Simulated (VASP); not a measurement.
A run of VASP 6.6.1:

The input INCAR:

```
SYSTEM = As
PREC = Accurate ; ENCUT = 400
EDIFF = 1E-8 ; ISMEAR = -1
SIGMA = 0.05 ; LREAL = .FALSE.
LASPH = .TRUE. ; NELM = 120
ALGO = Normal ; ISIF = 2
LWAVE = .FALSE. ; LCHARG = .FALSE.
LEFG = .TRUE. ; NBANDS = 22
GGA_COMPAT = .FALSE.
```

The input KPOINTS:

```
Automatic mesh
0
G
  12 12 12
  0 0 0
```

Contents of POSCAR:

```
As
1.0
    1.8774110887      1.0839237974      3.7043351684
   -1.8774110887      1.0839237974      3.7043351684
    0.0000000000     -2.1678475948      3.7043351684
As
2
Direct
    0.2244335900      0.2244335900      0.2244335900
    0.7755664100      0.7755664100      0.7755664100
```

Potentials or basis: VASP PAW LDA potentials, release 64 (As_d).

Command:

```bash
$ cat potpaw_LDA.64/As_d/POTCAR > POTCAR
$ mpirun -np 1 vasp_std > vasp.out
```

Hardware: 1 thread of Intel(R) Xeon(R) Platinum 8259CL CPU @ 2.50GHz (Skylake/Cascade Lake) (shared host).

Task: How long does it take, and how much memory?

Result: Run time: 110 s on 1 thread of Intel(R) Xeon(R) Platinum 8259CL CPU @ 2.50GHz (Skylake/Cascade Lake) (shared host), peak memory 0.21 GiB. Counts: scf iterations 12, k points 189.
